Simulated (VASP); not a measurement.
Sb: single point with PBE

The system is Sb.

```
Sb
1.0
     4.25244    0.00000    0.00000
    -2.12622    3.68272    0.00000
     0.00000    0.00000    9.70577
Sb
4
Cartesian
  0.0000 0.0000 7.6599
  0.0000 0.0000 2.0459
  0.0000 2.4551 6.0854
  2.1262 1.2276 3.6204
```

The cell was generated, and may not be a known phase.

| Item | Value |
| --- | --- |
| Program | VASP 6.6.1 |
| Task | single point |
| Functional | PBE |
| Potentials or basis | VASP PAW PBE potentials, release 64 (Sb) |
| Cutoff | 520 eV |
| k mesh | 6 × 6 × 2 |
| Occupations | gaussian, width 0.1 eV |
| Spin | no spin polarisation |
| Dipole correction | no |
| Further INCAR settings | ALGO = Normal; EDIFF = 1e-07; NBANDS = 18 |

```
Pressure      : 0.2 GPa
Largest force : 0.018 eV/Å
```

Forces in eV/Å, atoms in the order of the input:
```
Sb   0.000  0.000 -0.012
Sb   0.000  0.000  0.012
Sb   0.000  0.000 -0.018
Sb   0.000  0.000  0.018
```

Stress tensor (GPa, compression positive):
```
 0.30  0.00  0.00
 0.00  0.30  0.00
 0.00  0.00 -0.08
```

Levels at points of the mesh, in eV from the Fermi level:
| k point | band 6 | band 7 | band 8 | band 9 | band 10 | band 11 | band 12 | band 13 | band 14 | band 15 |
| --- | --- | --- | --- | --- | --- | --- | --- | --- | --- | --- |
| (0.00, 0.00, 0.00) | -1.33 | -1.33 | -1.14 | -1.14 | -0.10 | 0.39 | 1.21 | 1.21 | 1.81 | 2.03 |
| (0.50, 0.00, 0.00) | -3.41 | -2.96 | -2.39 | -2.25 | -1.70 | 0.48 | 1.00 | 1.61 | 1.62 | 3.10 |
| (0.00, 0.00, 0.50) | -1.36 | -1.29 | -1.09 | -1.09 | -0.90 | 0.48 | 1.10 | 1.10 | 1.74 | 2.14 |
| (0.50, 0.00, 0.50) | -3.27 | -3.05 | -2.92 | -2.31 | -1.30 | 0.20 | 1.05 | 1.73 | 1.85 | 3.28 |

It took 67 s on 1 thread of AMD EPYC 9755 128-Core Processor, on a shared host, peak memory 0.2 GiB.

Caveat: spin-orbit coupling is left out, which moves the levels of the heavy elements.
